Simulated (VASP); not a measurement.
# AlGaAs2 (R3m) in VASP: notebook

The runs below take AlGaAs2 through single point, with PBEsol.

Everything below comes from runs of VASP 6.6.1. Logs are shortened: lines on timing, memory, paths and dates and some standing lists are left out, and cuts for length are marked.

## 1. The cell of the first run

The structure is trigonal, space group R3m (No. 160). The conventional cell has a = 4.009 Å, b = 4.009 Å, c = 19.633 Å, α = 90.00°, β = 90.00°, γ = 120.00°. Within 3.2 Å of Al (site symmetry 3m) lie 4 As at 2.39 to 2.66 Å. Within 3.2 Å of Ga (site symmetry 3m) lie 4 As at 2.45 to 2.46 Å. As (site symmetry 3m) has 3 Ga at 2.46 Å and 1 Al at 2.66 Å within 3.2 Å. As (site symmetry 3m) has 3 Al at 2.39 Å and 1 Ga at 2.45 Å within 3.2 Å.

## 2. Single point, PBEsol (atom 1 (Al) moved by (+0.000, -0.200) A along x and z)

INCAR

```
SYSTEM = AlGaAs2
ALGO = Normal ; EDIFF = 1E-6
ENCUT = 500 ; GGA = PS
GGA_COMPAT = .False. ; ISIF = 2
ISMEAR = 0 ; LASPH = .True.
LCHARG = .False. ; LREAL = .False.
LWAVE = .False. ; NBANDS = 21
NELM = 120 ; PREC = Accurate
SIGMA = 0.05
```

KPOINTS

```
k-points
0
Gamma
  12 12 12
  0 0 0
```

POSCAR

```
AlGaAs2
1.0
    2.0042694188      1.1571654885      6.5443087553
   -2.0042694188      1.1571654885      6.5443087553
    0.0000000000     -2.3143309770      6.5443087553
Al Ga As
1 1 2
Direct
    0.9895847441      0.9895847441      0.9895847441
    0.5001340216      0.5001340216      0.5001340216
    0.1250009007      0.1250009007      0.1250009007
    0.6250943651      0.6250943651      0.6250943651
```

Potentials or basis: VASP PAW PBE potentials, release 64 (Al, Ga_d, As).

Command:

```bash
$ cat potpaw_PBE.64/Al/POTCAR potpaw_PBE.64/Ga_d/POTCAR potpaw_PBE.64/As/POTCAR > POTCAR
$ mpirun -np 1 vasp_std > vasp.out
```

OUTCAR:

```text
SYSTEM = AlGaAs2
   EDIFF = 1E-6
   ENCUT = 500
   GGA = PS
   ISIF = 2
   ISMEAR = 0
   LASPH = .True.
   LREAL = .False.
   NELM = 120
   PREC = Accurate

 ion  position               nearest neighbor table
   1  0.990  0.990  0.990-   4 2.39   4 2.39   4 2.39   3 2.66
   2  0.500  0.500  0.500-   4 2.45   3 2.46   3 2.46   3 2.46
   3  0.125  0.125  0.125-   2 2.46   2 2.46   2 2.46   1 2.66
   4  0.625  0.625  0.625-   1 2.39   1 2.39   1 2.39   2 2.45

  LATTYP: Found a trigonal (rhomboedric) cell.
 ALAT       =     6.9414771451
 COS(alpha) =     0.8332605366

  Lattice vectors:

 A1 = (   2.0042694188,   1.1571654885,   6.5443087553)
 A2 = (  -2.0042694188,   1.1571654885,   6.5443087553)
 A3 = (   0.0000000000,  -2.3143309770,   6.5443087553)

Analysis of symmetry for initial positions (statically):
=====================================================================
 Subroutine PRICEL returns:
 Original cell was already a primitive cell.

 Routine SETGRP: Setting up the symmetry group for a
 trigonal (rhombohedral) supercell.

 Subroutine GETGRP returns: Found  6 space group operations
 (whereof  6 operations were pure point group operations)
 out of a pool of 12 trial point group operations.

The static configuration has the point symmetry C_3v.

Analysis of symmetry for dynamics (positions and initial velocities):
=====================================================================
 Subroutine PRICEL returns:
 Original cell was already a primitive cell.

 Routine SETGRP: Setting up the symmetry group for a
 trigonal (rhombohedral) supercell.

 Subroutine GETGRP returns: Found  6 space group operations
 (whereof  6 operations were pure point group operations)
 out of a pool of 12 trial point group operations.

The dynamic configuration has the point symmetry C_3v.

 Subroutine INISYM returns: Found  6 space group operations
 (whereof  6 operations are pure point group operations),
 and found     1 'primitive' translations

----------------------------------------------------------------------------------------

                                     Primitive cell

  volume of cell :      91.0682

  direct lattice vectors                    reciprocal lattice vectors
     2.004269419  1.157165489  6.544308755     0.249467459  0.144030105  0.050934842
    -2.004269419  1.157165489  6.544308755    -0.249467459  0.144030105  0.050934842
     0.000000000 -2.314330977  6.544308755     0.000000000 -0.288060210  0.050934842

  length of vectors
     6.941477145  6.941477145  6.941477145     0.292528704  0.292528704  0.292528704

  position of ions in fractional coordinates (direct lattice)
     0.989584744  0.989584744  0.989584744
     0.500134022  0.500134022  0.500134022
     0.125000901  0.125000901  0.125000901
     0.625094365  0.625094365  0.625094365

  ion indices of the primitive-cell ions
   primitive index   ion index
                 1           1
                 2           2
                 3           3
                 4           4

----------------------------------------------------------------------------------------

 KPOINTS: k-points

Automatic generation of k-mesh.
 Grid dimensions read from file:
 generate k-points for:   12   12   12

 Generating k-lattice:

  Cartesian coordinates                     Fractional coordinates (reciprocal lattice)
     0.020788955  0.012002509  0.004244570     0.083333333 -0.000000000  0.000000000
    -0.020788955  0.012002509  0.004244570    -0.000000000  0.083333333  0.000000000
     0.000000000 -0.024005017  0.004244570     0.000000000  0.000000000  0.083333333

  Length of vectors
     0.024377392  0.024377392  0.024377392

  Shift w.r.t. Gamma in fractional coordinates (k-lattice)
     0.000000000  0.000000000  0.000000000

 Subroutine IBZKPT returns following result:
 ===========================================

 Found    189 irreducible k-points:

 Following reciprocal coordinates:
            Coordinates               Weight
  0.000000  0.000000  0.000000      1.000000
  0.083333  0.000000  0.000000      6.000000
  0.166667  0.000000  0.000000      6.000000
  0.250000  0.000000 -0.000000      6.000000
  0.333333  0.000000  0.000000      6.000000
  0.416667  0.000000 -0.000000      6.000000
[... 16 lines left out ...]
  0.500000  0.166667 -0.000000     12.000000
 -0.416667  0.166667  0.000000     12.000000
 [... further k-points ...]
   k-points           NKPTS =    189   k-points in BZ     NKDIM =    189   number of bands    NBANDS=     21
   number of dos      NEDOS =    301   number of ions     NIONS =      4
   total plane-waves  NPLWV = 157464
   dimension x,y,z NGX =    54 NGY =   54 NGZ =   54
   dimension x,y,z NGXF=   108 NGYF=  108 NGZF=  108
   ions per type =               1   1   2
   NGX,Y,Z   is equivalent  to a cutoff of  12.93, 12.93, 12.93 a.u.
   NGXF,Y,Z  is equivalent  to a cutoff of  25.87, 25.87, 25.87 a.u.
 SYSTEM =  AlGaAs2
   PREC   = accura    normal or accurate (medium, high low for compatibility)
   ISTART =      0    job   : 0-new  1-cont  2-samecut
   ICHARG =      2    charge: 1-file 2-atom 10-const
   ISPIN  =      1    spin polarized calculation?
   LNONCOLLINEAR =      F non collinear calculations
   LSORBIT =      F    spin-orbit coupling
   LASPH  =      T    aspherical Exc in radial PAW
   ENCUT  =  500.0 eV  36.75 Ry    6.06 a.u.  12.66 12.66 12.66*2*pi/ulx,y,z
   NELM   =    120;   NELMIN=  2; NELMDL= -5     # of ELM steps
   EDIFF  = 0.1E-05   stopping-criterion for ELM
   LREAL  =      F    real-space projection
   EDIFFG = 0.1E-04   stopping-criterion for IOM
   NSW    =      0    number of steps for IOM
   IBRION =     -1    ionic relax: 0-MD 1-quasi-New 2-CG
   NFREE  =      0    steps in history (QN), initial steepest desc. (CG)
   ISIF   =      2    stress and relaxation
   ISYM   =      2    0-nonsym 1-usesym 2-fastsym
   POTIM  = 0.5000    time-step for ionic-motion
   TEBEG  =    0.0;   TEEND  =   0.0 temperature during run
   PSTRESS=    0.0 pullay stress
   NELECT =      26.0000    total number of electrons
   NUPDOWN=      -1.0000    fix difference up-down
   EMIN   =  10.00;   EMAX   =-10.00  energy-range for DOS
   EFERMI =   0.00;   METHOD = LEGACY
   ISMEAR =     0;   SIGMA  =   0.05  broadening in eV -4-tet -1-fermi 0-gaus
   EFERMI_NEDOS =   21; number of points for ismear=-14 and -15
   IALGO  =     38    algorithm
   IMIX   =      4    mixing-type and parameters
     AMIX     =   0.40;   BMIX     =  1.00
     AMIX_MAG =   1.60;   BMIX_MAG =  1.00
  volume/ion in A,a.u.               =      22.77       153.64
  Fermi-wavevector in a.u.,A,eV,Ry     =   1.077979  2.037085 15.810505  1.162039
  Thomas-Fermi vector in A             =   2.213906
   LORBIT       =      0    0 simple, 1 ext, 2 COOP (PROOUT), +10 PAW based schemes
   GGA     = PS    functional components
   LHFCALC =     F    Hartree Fock is set to
   AEXX    =    0.0000 exact exchange contribution
   IVDW    =     0    specifies the selected vdW correction
   LEPSILON=     F    determine dielectric tensor
   LRPA    =     F    only Hartree local field effects (RPA)
 non-spin polarized calculation
 Gauss-broadening in eV      SIGMA  =   0.05
  energy-cutoff  :      500.00
  volume of cell :       91.07
 maximum number of plane-waves:      2348
 NGX is ok and might be reduce to    54
   NGX = 25   NGY = 25   NGZ = 25

 number of electron      26.0000001 magnetization

 Free energy of the ion-electron system (eV)
  ---------------------------------------------------
  ext. energy  EPLUGINS =         0.00000000
  ---------------------------------------------------
  free energy    TOTEN  =       -18.96653301 eV

  energy without entropy =      -18.96653301  energy(sigma->0) =      -18.96653301

 E-fermi :   4.3087     XC(G=0):  -9.4599

 val. band max:        4.0461725239   @ k =   0.0000   0.0000   0.0000
 cond. band min:       4.7587592414   @ k =   0.0000   0.0000   0.0000
 fundamental gap:      0.7125867175
 Fermi energy:         4.3087328033

 k-point     1 :       0.0000    0.0000    0.0000
  band No.  band energies     occupation
      1     -10.6915      2.00000
      2     -10.6228      2.00000
      3     -10.6228      2.00000
      4     -10.5624      2.00000
      5     -10.5624      2.00000
      6      -8.5903      2.00000
[... 13 lines left out ...]
     20       8.2620      0.00000
     21      11.1142      0.00000

 k-point     2 :       0.0833    0.0000    0.0000
  band No.  band energies     occupation
      1     -10.6905      2.00000
      2     -10.6260      2.00000
      3     -10.6212      2.00000
      4     -10.5633      2.00000
      5     -10.5621      2.00000
      6      -8.5232      2.00000
[... 13 lines left out ...]
     20       8.5104      0.00000
     21      11.4582      0.00000

 k-point     3 :       0.1667    0.0000    0.0000
  band No.  band energies     occupation
      1     -10.6889      2.00000
      2     -10.6334      2.00000
      3     -10.6168      2.00000
      4     -10.5656      2.00000
      5     -10.5610      2.00000
      6      -8.3270      2.00000
[... 13 lines left out ...]
     20       9.1614      0.00000
     21      11.3668      0.00000
[... 457 lines left out ...]
 k-point    23 :       0.5000    0.1667   -0.0000
  band No.  band energies     occupation
      1     -10.6967      2.00000
      2     -10.6433      2.00000
      3     -10.6063      2.00000
      4     -10.5709      2.00000
      5     -10.5557      2.00000
      6      -7.1271      2.00000
[... 13 lines left out ...]
     20      10.9321      0.00000
     21      11.6158      0.00000

 k-point    24 :      -0.4167    0.1667    0.0000
  band No.  band energies     occupation
      1     -10.6980      2.00000
      2     -10.6430      2.00000
      3     -10.6059      2.00000
      4     -10.5712      2.00000
      5     -10.5551      2.00000
      6      -6.9991      2.00000
[... 13 lines left out ...]
     20      11.3511      0.00000
     21      12.0516      0.00000

 [... further k-points ...]

------------------------ aborting loop because EDIFF is reached ----------------------------------------

  FORCE on cell =-STRESS in cart. coord.  units (eV):
  Direction    XX          YY          ZZ          XY          YZ          ZX
  --------------------------------------------------------------------------------------
  -------------------------------------------------------------------------------------
  Total        1.0914853      1.0914853     -0.9664575      0.0000000      0.0000000      0.0000000
  in kB       19.2026810     19.2026810    -17.0030468      0.0000000      0.0000000      0.0000000
  external PRESSURE =       7.1341051 kB  Pullay stress =       0.0000000 kB

 VOLUME and BASIS-vectors are now :
 -----------------------------------------------------------------------------
  energy-cutoff  :      500.00
  volume of cell :       91.07
      direct lattice vectors                 reciprocal lattice vectors
     2.004269419  1.157165489  6.544308755     0.249467459  0.144030105  0.050934842
    -2.004269419  1.157165489  6.544308755    -0.249467459  0.144030105  0.050934842
     0.000000000 -2.314330977  6.544308755     0.000000000 -0.288060210  0.050934842

 POSITION                                       TOTAL-FORCE (eV/Angst)
 -----------------------------------------------------------------------------------
      0.00000      0.00000     19.42844         0.000000     -0.000000      1.598506
      0.00000      0.00000      9.81909         0.000000     -0.000000     -0.319472
      0.00000      0.00000      2.45413         0.000000     -0.000000     -0.755061
      0.00000      0.00000     12.27243         0.000000      0.000000     -0.523973
 -----------------------------------------------------------------------------------
    total drift:                               -0.000000     -0.000000      0.000312

  FREE ENERGIE OF THE ION-ELECTRON SYSTEM (eV)
  ---------------------------------------------------
  free  energy   TOTEN  =       -18.9665330080 eV

  energy  without entropy=      -18.9665330080  energy(sigma->0) =      -18.96653301
```

It took 25 min on 1 thread of AMD EPYC 9755, shared host; peak memory 0.62 GiB.

What came out:

| Item | Value |
| --- | --- |
| Free energy | -18.9665 eV |
| Pressure | 0.7 GPa |
| Largest force | 1.599 eV/Å |
| Band gap on the k mesh | 0.71 eV |

Forces on the atoms (eV/Å):
```
Al   0.000  0.000  1.599
Ga   0.000  0.000 -0.319
As   0.000  0.000 -0.755
As   0.000  0.000 -0.524
```

Stress tensor (GPa, compression positive):
```
 1.92  0.00  0.00
 0.00  1.92  0.00
 0.00  0.00 -1.70
```

Caveat: the cell differs from its parent crystal (atom 1 (Al) moved by (+0.000, -0.200) A along x and z); semilocal functionals underestimate gaps, and a narrow one can read as zero; the PAW data sets were made with another functional, which shifts forces and pressure a little.

## 3. Single point, PBEsol (atom 1 (Al) moved by (+0.000, +0.200) A along x and z)

INCAR

```
SYSTEM = AlGaAs2
PREC = Accurate
ENCUT = 500
EDIFF = 1E-6
ISMEAR = 0
SIGMA = 0.05
LREAL = .FALSE.
LASPH = .TRUE.
NELM = 120
ALGO = Normal
ISIF = 2
LWAVE = .FALSE.
LCHARG = .TRUE.
GGA = PS
LELF = .TRUE.
LVHAR = .TRUE.
NBANDS = 21
GGA_COMPAT = .FALSE.
```

KPOINTS

```
Automatic mesh
0
G
  12 12 12
  0 0 0
```

Changes to POSCAR since step 2:

```diff
@@ -8,3 +8,3 @@
 Direct
-    0.9895847441      0.9895847441      0.9895847441
+    1.0099586809      1.0099586809      1.0099586809
     0.5001340216      0.5001340216      0.5001340216
```

Potentials or basis: VASP PAW PBE potentials, release 64 (Al, Ga_d, As).

Command:

```bash
$ cat potpaw_PBE.64/Al/POTCAR potpaw_PBE.64/Ga_d/POTCAR potpaw_PBE.64/As/POTCAR > POTCAR
$ mpirun -np 1 vasp_std > vasp.out
```

Run time: 27 min. Hardware: 1 thread of AMD EPYC 9755, shared host; peak memory 0.63 GiB.

The run converged. Its results:

| Property | Result |
| --- | --- |
| Free energy | -18.8755 eV |
| Pressure | 0.9 GPa |
| Largest force | 2.967 eV/Å |
| Band gap on the k mesh | 0.38 eV |

Forces in eV/Å, atoms in the order of the input:
```
Al   0.000  0.000 -2.967
Ga   0.000  0.000  0.349
As   0.000  0.000  1.807
As   0.000  0.000  0.811
```

Stress tensor (GPa, compression positive):
```
-1.20  0.00  0.00
 0.00 -1.20  0.00
 0.00  0.00  5.25
```

Levels at points of the mesh, in eV from the valence-band top:
| k point | band 11 | band 12 | band 13 | band 14 | band 15 | band 16 |
| --- | --- | --- | --- | --- | --- | --- |
| (0.00, 0.00, 0.00) | -0.60 | 0.00 | 0.00 | 0.38 | 1.95 | 3.54 |
| (0.50, 0.00, 0.00) | -3.34 | -2.39 | -1.54 | 1.88 | 2.44 | 4.41 |
| (0.50, 0.50, 0.00) | -2.71 | -1.43 | -0.92 | 0.65 | 1.14 | 2.13 |
| (0.50, 0.50, 0.50) | -1.05 | -0.41 | -0.41 | 1.14 | 2.55 | 4.27 |

Caveat: the cell differs from its parent crystal (atom 1 (Al) moved by (+0.000, +0.200) A along x and z); the stress differs along the axes, from -1 to 5 GPa; semilocal functionals underestimate gaps, and a narrow one can read as zero; the PAW data sets were made with another functional, which shifts forces and pressure a little.
